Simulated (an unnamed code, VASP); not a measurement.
Si3N4: VASP beside the unnamed code

INCAR

```
SYSTEM = Si3N4
PREC = Accurate
ENCUT = 520
EDIFF = 1E-6
ISMEAR = -1
SIGMA = 0.02
LREAL = .False.
LASPH = .True.
NELM = 100
ALGO = Normal
ISIF = 2
LWAVE = .False.
LCHARG = .False.
GGA = PE
IBRION = 2
NSW = 80
EDIFFG = -0.02
```

File KPOINTS:

```
regular mesh
0
Gamma
  4 4 9
  0 0 0
```

The input POSCAR:

```
Si3N4
1.0
    7.6322000000      0.0000000000      0.0000000000
   -3.8161000000      6.6096790868      0.0000000000
    0.0000000000      0.0000000000      2.9191000000
Si N
6 8
Direct
    0.1952000000      0.7656000000      0.2500000000
    0.4296000000      0.1952000000      0.7500000000
    0.2344000000      0.4296000000      0.2500000000
    0.8048000000      0.2344000000      0.7500000000
    0.5704000000      0.8048000000      0.2500000000
    0.7656000000      0.5704000000      0.7500000000
    0.3333333333      0.6666666667      0.2500000000
    0.6666666667      0.3333333333      0.7500000000
    0.3394000000      0.0362000000      0.2500000000
    0.3032000000      0.3394000000      0.7500000000
    0.9638000000      0.3032000000      0.2500000000
    0.6606000000      0.9638000000      0.7500000000
    0.6968000000      0.6606000000      0.2500000000
    0.0362000000      0.6968000000      0.7500000000
```

Input for the unnamed code:

```yaml
crystal:
  lattice:
    - [7.6322, 0.0, 0.0]
    - [-3.8161, 6.6096790868, 0.0]
    - [0.0, 0.0, 2.9191]
  atoms:
    - { symbol: Si, position: [0.1952, 0.7656, 0.25] }
    - { symbol: Si, position: [0.4296, 0.1952, 0.75] }
    - { symbol: Si, position: [0.2344, 0.4296, 0.25] }
    - { symbol: Si, position: [0.8048, 0.2344, 0.75] }
    - { symbol: Si, position: [0.5704, 0.8048, 0.25] }
    - { symbol: Si, position: [0.7656, 0.5704, 0.75] }
    - { symbol: "N", position: [0.3333333333, 0.6666666667, 0.25] }
    - { symbol: "N", position: [0.6666666667, 0.3333333333, 0.75] }
    - { symbol: "N", position: [0.3394, 0.0362, 0.25] }
    - { symbol: "N", position: [0.3032, 0.3394, 0.75] }
    - { symbol: "N", position: [0.9638, 0.3032, 0.25] }
    - { symbol: "N", position: [0.6606, 0.9638, 0.75] }
    - { symbol: "N", position: [0.6968, 0.6606, 0.25] }
    - { symbol: "N", position: [0.0362, 0.6968, 0.75] }
kpoints:
  mp_grid: { grid: [4, 4, 9] }
scf:
  occupations: { method: fermi_dirac, width: 0.02 }
hamiltonian:
  xc: pbe
  pseudopotentials: { kind: paw, frozen_core: stored }
output:
  forces: true
  stress: true
  populations: true
  efg: { quadrupole_moments_barn: { "N": 0.02044 } }
relax:
  f_tol: 0.02
  max_steps: 60
```

Alike in both runs: task relaxation of the atoms; functional PBE; k mesh 4 × 4 × 9; occupations fermi-dirac, width 0.02 eV; no spin polarisation.

|  | VASP | unnamed code |
| --- | --- | --- |
| version | VASP 6.6.1 | unnamed code |
| potentials or method | VASP PAW PBE potentials, release 64 (Si, N) | plane-wave PAW, scalar-relativistic |
| plane-wave cutoff (eV) | 520 | 420 |
| valence electrons in the cell | 64 | 64 |

VASP gave:

| Item | Value |
| --- | --- |
| gap on the k mesh at the Fermi level, each at its own relaxed structure (eV) | 4.29 |

Task: What did the unnamed code give for the same quantities?

Result: gap on the k mesh at the Fermi level, each at its own relaxed structure (eV): 4.30.

The unnamed code's warnings: stress scf threshold loose.

How long it took:

|  | VASP | unnamed code |
| --- | --- | --- |
| wall time | not given | 30 s |
| run on | 1 core | 1 thread |
| processor | virtual AMD Turin | Intel Xeon Platinum 8488C (Sapphire Rapids) |
| launch command | `mpirun -np 1 vasp_std > vasp.out` | `dft run input.yaml --threads 1 --pin off --max-ram 3072MiB --backend cpu --events-out ev --progress --plain --runs-dir out` |

Each run was timed once on a shared host, so it is rough. The unnamed code's time covers its whole relaxation, of 6 steps. The unnamed code was a development build.
